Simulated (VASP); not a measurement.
AlNi3, 4 atoms in the cell. It takes space group R-3m (No. 166, trigonal). Conventional cell: a = 3.622 Å, b = 3.622 Å, c = 10.644 Å, α = 90.00°, β = 90.00°, γ = 120.00°. Within 3.0 Å of Al (site symmetry -3m) lie 14 Ni at 2.27 to 2.74 Å. Within 3.0 Å of Ni (site symmetry 3m) lie 4 Al at 2.27 to 2.66 Å and 10 Ni at 2.27 to 2.74 Å. Within 3.0 Å of Ni (site symmetry -3m) lie 8 Ni at 2.27 to 2.66 Å and 6 Al at 2.74 Å. 

- Program: VASP 6.6.1
- Task: single point
- Functional: PBEsol
- Potentials or basis: VASP PAW PBE potentials, release 64 (Al, Ni)
- Cutoff: 520 eV
- k mesh: 14 × 14 × 14
- Occupations: gaussian, width 0.15 eV
- Spin: no spin polarisation
- Dipole correction: no
- Further INCAR settings: ALGO = Fast; EDIFF = 1e-06; NBANDS = 24

Potentials or basis: VASP PAW PBE potentials, release 64 (Al, Ni).

Launch:

```sh
$ cat potpaw_PBE.64/Al/POTCAR potpaw_PBE.64/Ni/POTCAR > POTCAR
$ mpirun -np 1 vasp_std > vasp.out
```

Hardware: 1 thread of Intel(R) Xeon(R) Platinum 8488C (Sapphire Rapids), with other jobs on the host.

Question: Estimate the wall time of this run.

Answer: It took 4.3 min on 1 thread of Intel(R) Xeon(R) Platinum 8488C (Sapphire Rapids), on a shared host, peak memory 0.35 GiB. Counts: scf iterations 16, k points 288.
